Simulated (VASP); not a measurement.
Write the native input for VASP 6.6.1 that does the following.

| Quantity | Value |
| --- | --- |
| Task | single point |
| Functional | LDA |
| Potentials or basis | VASP PAW LDA potentials, release 64 (Si) |
| Cutoff | 500 eV |
| k mesh | 18 × 18 × 11 |
| Occupations | gaussian, width 0.05 eV |
| Spin | no spin polarisation |
| Dipole correction | no |
| Further INCAR settings | ALGO = Normal; EDIFF = 1e-06; NBANDS = 11 |

The structure of Si lies in POSCAR:

```
Si
1.0
    2.3549304500      0.0000000000      0.0000000000
   -1.1774652250      2.0394295938      0.0000000000
    0.0000000000      0.0000000000      3.9917715649
Si
2
Direct
    0.3333333333      0.6666666667      0.2500000000
    0.6666666667      0.3333333333      0.7500000000
```

This isn't the form of Si at room conditions, which is diamond.

One way to write it, as run:

INCAR

```
SYSTEM = Si
PREC = Accurate
ENCUT = 500
EDIFF = 1E-6
ISMEAR = 0
SIGMA = 0.05
LREAL = .False.
LASPH = .True.
NELM = 120
ALGO = Normal
ISIF = 2
LWAVE = .False.
LCHARG = .False.
NBANDS = 11
GGA_COMPAT = .False.
```

KPOINTS

```
regular mesh
0
Gamma
  18 18 11
  0 0 0
```

Potentials or basis: VASP PAW LDA potentials, release 64 (Si).

Launch:

```bash
$ cat potpaw_LDA.64/Si/POTCAR > POTCAR
$ mpirun -np 1 vasp_std > vasp.out
```

Results of the run:

| Quantity | Value |
| --- | --- |
| Pressure | 80.2 GPa |
| Band gap on the k mesh | zero (bands 4 and 5 overlap by 15.92 eV) |

Caveat: the cell stands under pressure.

It took 26 s on 1 thread of Intel(R) Xeon(R) Processor (Emerald Rapids), with other jobs on the host, peak memory 0.14 GiB.
